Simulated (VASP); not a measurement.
# FeBiO3 (R3c) in VASP: notebook, part 2 of 2

VASP 6.6.1.

## Step 3: Single point, PBE+U, collinear spin, antiferromagnetic start

This run uses another cell than the first one, of 12.96 Å³/atom, 0.982 times its volume.

Input file INCAR:

```
ALGO     = Normal         # electronic algorithm
EDIFF    = 1E-6           # SCF threshold, eV
ENCUT    = 600            # plane-wave cutoff, eV
GGA      = PE             # functional
GGA_COMPAT= False        
ISIF     = 2              # what is computed and relaxed
ISMEAR   = 0              # smearing method
ISPIN    = 2              # spin polarisation
LASPH    = True           # aspherical terms in the spheres
LCHARG   = False          # write CHGCAR
LDAU     = True           # DFT+U
LDAUJ    = 0 0 0        
LDAUL    = 2 -1 -1        # shell
LDAUPRINT= 1            
LDAUTYPE = 2            
LDAUU    = 4 0 0          # U, eV
LMAXMIX  = 4              # l up to which the mixer works
LORBIT   = 11             # projections on sites
LREAL    = False          # projectors in reciprocal space
LWAVE    = False          # write WAVECAR
MAGMOM   = 4.2 -4.2 0 0 0 0 0 0 0 0 # initial moments
NBANDS   = 56             # bands
NELM     = 200            # most SCF steps
PREC     = Accurate       # precision mode
SIGMA    = 0.05           # smearing width, eV
```

Input file KPOINTS:

```
k-points
0
Gamma
  4 4 4
```

Input file POSCAR:

```
FeBiO3
1.0
    2.8188703374      1.6274755481      4.7095957517
   -2.8188703374      1.6274755481      4.7095957517
    0.0000000000     -3.2549510962      4.7095957517
Fe Bi O
2 2 6
Direct
    0.2221370065      0.2221370065      0.2221370065
    0.7221370232      0.7221370232      0.7221370232
    0.0017629450      0.0017629450      0.0017629450
    0.5017629019      0.5017629019      0.5017629019
    0.3899558761      0.5345631275      0.9356809173
    0.9356809173      0.3899558761      0.5345631275
    0.5345631275      0.9356809173      0.3899558761
    0.4356808346      0.0345632763      0.8899560921
    0.0345632763      0.8899560921      0.4356808346
    0.8899560921      0.4356808346      0.0345632763
```

Potentials or basis: VASP PAW PBE potentials, release 64 (Fe, Bi_d, O).

Command:

```sh
> cat potpaw_PBE.64/Fe/POTCAR potpaw_PBE.64/Bi_d/POTCAR potpaw_PBE.64/O/POTCAR > POTCAR
> mpirun -np 1 vasp_std > vasp.out
```

OUTCAR:

```text
EDIFF = 1E-6
   ENCUT = 600
   GGA = PE
   ISIF = 2
   ISMEAR = 0
   ISPIN = 2
   LASPH = True
   LORBIT = 11
   LREAL = False
   NELM = 200
   PREC = Accurate

 ion  position               nearest neighbor table
   1  0.222  0.222  0.222-   5 1.98   6 1.98   7 1.98   9 2.15   8 2.15  10 2.15   3 3.11   4 3.34
                             4 3.34   4 3.34
   2  0.722  0.722  0.722-   9 1.98  10 1.98   8 1.98   5 2.15   7 2.15   6 2.15   4 3.11   3 3.34
                             3 3.34   3 3.34
   3  0.002  0.002  0.002-   9 2.31   8 2.31  10 2.31   7 2.51   6 2.51   5 2.51   1 3.11   2 3.34
                             2 3.34   2 3.34
   4  0.502  0.502  0.502-   5 2.31   7 2.31   6 2.31   8 2.51  10 2.51   9 2.51   2 3.11   1 3.34
                             1 3.34   1 3.34
   5  0.390  0.535  0.936-   1 1.98   2 2.15   4 2.31   3 2.51
   6  0.936  0.390  0.535-   1 1.98   2 2.15   4 2.31   3 2.51
   7  0.535  0.936  0.390-   1 1.98   2 2.15   4 2.31   3 2.51
   8  0.436  0.035  0.890-   2 1.98   1 2.15   3 2.31   4 2.51
   9  0.035  0.890  0.436-   2 1.98   1 2.15   3 2.31   4 2.51
  10  0.890  0.436  0.035-   2 1.98   1 2.15   3 2.31   4 2.51

  LATTYP: Found a trigonal (rhomboedric) cell.
 ALAT       =     5.7249453083
 COS(alpha) =     0.5151163830

  Lattice vectors:

 A1 = (   2.8188703374,   1.6274755481,   4.7095957517)
 A2 = (  -2.8188703374,   1.6274755481,   4.7095957517)
 A3 = (   0.0000000000,  -3.2549510962,   4.7095957517)

Analysis of symmetry for initial positions (statically):
=====================================================================
 Subroutine PRICEL returns:
 Original cell was already a primitive cell.

 Routine SETGRP: Setting up the symmetry group for a
 trigonal (rhombohedral) supercell.

 Subroutine GETGRP returns: Found  6 space group operations
 (whereof  3 operations were pure point group operations)
 out of a pool of 12 trial point group operations.

The static configuration has the point symmetry C_3 .
 The point group associated with its full space group is C_3v.

Analysis of symmetry for dynamics (positions and initial velocities):
=====================================================================
 Subroutine PRICEL returns:
 Original cell was already a primitive cell.

 Routine SETGRP: Setting up the symmetry group for a
 trigonal (rhombohedral) supercell.

 Subroutine GETGRP returns: Found  6 space group operations
 (whereof  3 operations were pure point group operations)
 out of a pool of 12 trial point group operations.

The dynamic configuration has the point symmetry C_3 .
 The point group associated with its full space group is C_3v.

Analysis of structural, dynamic, and magnetic symmetry:
=====================================================================
 Subroutine PRICEL returns:
 Original cell was already a primitive cell.

 Routine SETGRP: Setting up the symmetry group for a
 trigonal (rhombohedral) supercell.

 Subroutine GETGRP returns: Found  6 space group operations
 (whereof  3 operations were pure point group operations)
 out of a pool of 12 trial point group operations.

[... 210 lines left out ...]
  o =  0.9766  v =  0.0000  0.0000  0.0000  0.0000  0.0000 -0.0000  0.0000  1.0000  0.0000  0.0000      0.0000  0.0000  0.0000  0.0000  0.0000  0.0000  0.0000  0.0000  0.0000  0.0000
  o =  0.9768  v =  0.0000  0.0000  0.0000  0.0000  0.0000 -0.4822  0.6186 -0.0000  0.0003  0.6203      0.0000  0.0000  0.0000  0.0000  0.0000  0.0000  0.0000  0.0000  0.0000  0.0000
  o =  0.9768  v =  0.0000  0.0000  0.0000  0.0000  0.0000  0.6203 -0.0003 -0.0000  0.6186  0.4822      0.0000  0.0000  0.0000  0.0000  0.0000  0.0000  0.0000  0.0000  0.0000  0.0000
  o =  1.0274  v =  0.0000  0.0000  0.0000  0.0000  0.0000  0.3798  0.7857  0.0000  0.0001 -0.4883      0.0000  0.0000  0.0000  0.0000  0.0000  0.0000  0.0000  0.0000  0.0000  0.0000
  o =  1.0274  v =  0.0000  0.0000  0.0000  0.0000  0.0000 -0.4883 -0.0001  0.0000  0.7857 -0.3798      0.0000  0.0000  0.0000  0.0000  0.0000  0.0000  0.0000  0.0000  0.0000  0.0000

 number of electron      82.0000001 magnetization      -0.0000000

 Free energy of the ion-electron system (eV)
  ---------------------------------------------------
  ext. energy  EPLUGINS =         0.00000000
  ---------------------------------------------------
  free energy    TOTEN  =       -62.99172767 eV

  energy without entropy =      -62.99172767  energy(sigma->0) =      -62.99172767

 E-fermi :   5.3861     XC(G=0): -11.1080

 val. band max:        5.0618186798   @ k =   0.2500   0.2500   0.0000
 cond. band min:       7.2844517300   @ k =   0.5000   0.5000   0.5000
 fundamental gap:      2.2226330501
 Fermi energy:         5.3861027711

 spin component 1

 k-point     1 :       0.0000    0.0000    0.0000
  band No.  band energies     occupation
      1     -16.9708      1.00000
      2     -16.9708      1.00000
      3     -16.8892      1.00000
      4     -16.8892      1.00000
      5     -16.8807      1.00000
      6     -16.8536      1.00000
[... 717 lines left out ...]
     52      10.7122      0.00000
     53      14.6446      0.00000
 Fermi energy:         5.3861027711

 spin component 2

 k-point     1 :       0.0000    0.0000    0.0000
  band No.  band energies     occupation
      1     -16.9708      1.00000
      2     -16.9708      1.00000
      3     -16.8892      1.00000
      4     -16.8892      1.00000
      5     -16.8807      1.00000
      6     -16.8536      1.00000
[... 717 lines left out ...]
     52      10.7122      0.00000
     53      14.6447      0.00000
 [bands above 53 left out]

------------------------ aborting loop because EDIFF is reached ----------------------------------------

  FORCE on cell =-STRESS in cart. coord.  units (eV):
  Direction    XX          YY          ZZ          XY          YZ          ZX
  --------------------------------------------------------------------------------------
  -------------------------------------------------------------------------------------
  Total       -1.2840448     -1.2840448     -1.0961315      0.0000000      0.0000000      0.0000000
  in kB      -15.8696118    -15.8696118    -13.5471770      0.0000000      0.0000000      0.0000000
  external PRESSURE =     -15.0954669 kB  Pullay stress =       0.0000000 kB

 VOLUME and BASIS-vectors are now :
 -----------------------------------------------------------------------------
  energy-cutoff  :      600.00
  volume of cell :      129.64
      direct lattice vectors                 reciprocal lattice vectors
     2.818870337  1.627475548  4.709595752     0.177376020  0.102408093  0.070777483
    -2.818870337  1.627475548  4.709595752    -0.177376020  0.102408093  0.070777483
     0.000000000 -3.254951096  4.709595752     0.000000000 -0.204816185  0.070777483

 POSITION                                       TOTAL-FORCE (eV/Angst)
 -----------------------------------------------------------------------------------
      0.00000      0.00000      3.13853        -0.000000      0.000000     -0.053507
      0.00000      0.00000     10.20292        -0.000000      0.000000     -0.053507
      0.00000      0.00000      0.02491        -0.000000      0.000000     -0.041218
      0.00000      0.00000      7.08930        -0.000000      0.000000     -0.041218
     -0.40763     -1.54096      8.76079         0.045726     -0.083348      0.031575
      1.53833      0.41746      8.76079         0.049318      0.081273      0.031575
     -1.13070      1.12350      8.76079        -0.095044      0.002074      0.031575
      1.13070     -2.13145      6.40599         0.095044      0.002074      0.031575
     -2.41124      0.08651      6.40599        -0.045726     -0.083348      0.031575
      1.28054      2.04494      6.40599        -0.049318      0.081273      0.031575
 -----------------------------------------------------------------------------------
    total drift:                               -0.000058      0.000000     -0.000180

  FREE ENERGIE OF THE ION-ELECTRON SYSTEM (eV)
  ---------------------------------------------------
  free  energy   TOTEN  =       -62.9917276703 eV

  energy  without entropy=      -62.9917276703  energy(sigma->0) =      -62.99172767

 total charge

# of ion       s       p       d       tot
------------------------------------------
    1        0.361   0.497   5.808   6.666
    2        0.361   0.497   5.808   6.666
    3        1.650   0.846  10.018  12.514
    4        1.650   0.846  10.018  12.514
    5        1.568   3.415   0.000   4.983
    6        1.568   3.415   0.000   4.983
    7        1.568   3.415   0.000   4.983
    8        1.568   3.415   0.000   4.983
    9        1.568   3.415   0.000   4.983
   10        1.568   3.415   0.000   4.983
--------------------------------------------------
tot         13.428  23.174  31.653  68.255

 magnetization (x)

# of ion       s       p       d       tot
------------------------------------------
    1        0.011   0.015   4.134   4.160
    2       -0.011  -0.015  -4.134  -4.160
    3        0.001  -0.004   0.000  -0.002
    4       -0.001   0.004  -0.000   0.002
    5        0.001   0.048   0.000   0.049
    6        0.001   0.048   0.000   0.049
    7        0.001   0.048   0.000   0.049
    8       -0.001  -0.048   0.000  -0.049
    9       -0.001  -0.048   0.000  -0.049
   10       -0.001  -0.048   0.000  -0.049
--------------------------------------------------
tot          0.000   0.000   0.000   0.000
```

Run time: 5.2 min. Hardware: 1 thread of Intel Xeon 6975P-C, shared host; peak memory 0.5 GiB.

Results:

```yaml
Free_energy: -62.9917 eV
Pressure: -1.5 GPa
Largest_force: 0.100 eV/Å
Band_gap_on_the_k_mesh: 2.22 eV, indirect (least direct gap 2.24 eV)
Net_moment: 0.00 μB per cell
Site_moments: Fe +4.16, -4.16; Bi -0.00, +0.00; O +0.05, -0.05 μB
Valence_electrons_inside_the_program's_atomic_spheres: Fe 6.67; Bi 12.51; O 4.98
```

Forces in eV/Å, atoms in the order of the input:
```
Fe   0.000  0.000 -0.054
Fe   0.000  0.000 -0.054
Bi   0.000  0.000 -0.041
Bi   0.000  0.000 -0.041
O    0.046 -0.083  0.032
O    0.049  0.081  0.032
O   -0.095  0.002  0.032
O    0.095  0.002  0.032
O   -0.046 -0.083  0.032
O   -0.049  0.081  0.032
```

Stress tensor (GPa, compression positive):
```
-1.59  0.00  0.00
 0.00 -1.59  0.00
 0.00  0.00 -1.35
```

Levels at points of the mesh, in eV from the valence-band top:
Spin up:
```
           k point  band 38  band 39  band 40  band 41  band 42  band 43  band 44  band 45
(0.00, 0.00, 0.00)    -0.73    -0.73    -0.65    -0.40     2.32     2.32     2.35     3.30
(0.50, 0.00, 0.00)    -0.78    -0.67    -0.41    -0.15     2.27     2.37     2.53     2.93
(0.50, 0.50, 0.00)    -1.04    -0.81    -0.59    -0.22     2.27     2.36     2.53     2.60
(0.50, 0.50, 0.50)    -0.39    -0.39    -0.36    -0.02     2.22     2.40     2.40     3.05
```
Spin down:
| k point | band 37 | band 38 | band 39 | band 40 | band 41 | band 42 | band 43 | band 44 | band 45 | band 46 |
| --- | --- | --- | --- | --- | --- | --- | --- | --- | --- | --- |
| (0.00, 0.00, 0.00) | -0.90 | -0.73 | -0.73 | -0.65 | -0.40 | 2.32 | 2.32 | 2.35 | 3.30 | 3.30 |
| (0.50, 0.00, 0.00) | -1.19 | -0.78 | -0.67 | -0.41 | -0.15 | 2.27 | 2.37 | 2.53 | 2.93 | 3.00 |
| (0.50, 0.50, 0.00) | -1.15 | -1.04 | -0.81 | -0.59 | -0.22 | 2.27 | 2.36 | 2.53 | 2.60 | 3.26 |
| (0.50, 0.50, 0.50) | -1.47 | -0.39 | -0.39 | -0.36 | -0.02 | 2.22 | 2.40 | 2.40 | 3.05 | 3.05 |

Eigenvalues of the final occupation matrices:
```
    site  spin  trace               eigenvalues
site 1 d     1   4.98  0.98 0.98 0.98 1.03 1.03
site 1 d     2   0.85  0.09 0.09 0.09 0.28 0.28
site 2 d     1   0.85  0.09 0.09 0.09 0.28 0.28
site 2 d     2   4.98  0.98 0.98 0.98 1.03 1.03
```

Caveat: spin-orbit coupling is left out, which moves the levels of the heavy elements. The state reached can hang on the start; a lower one may exist.
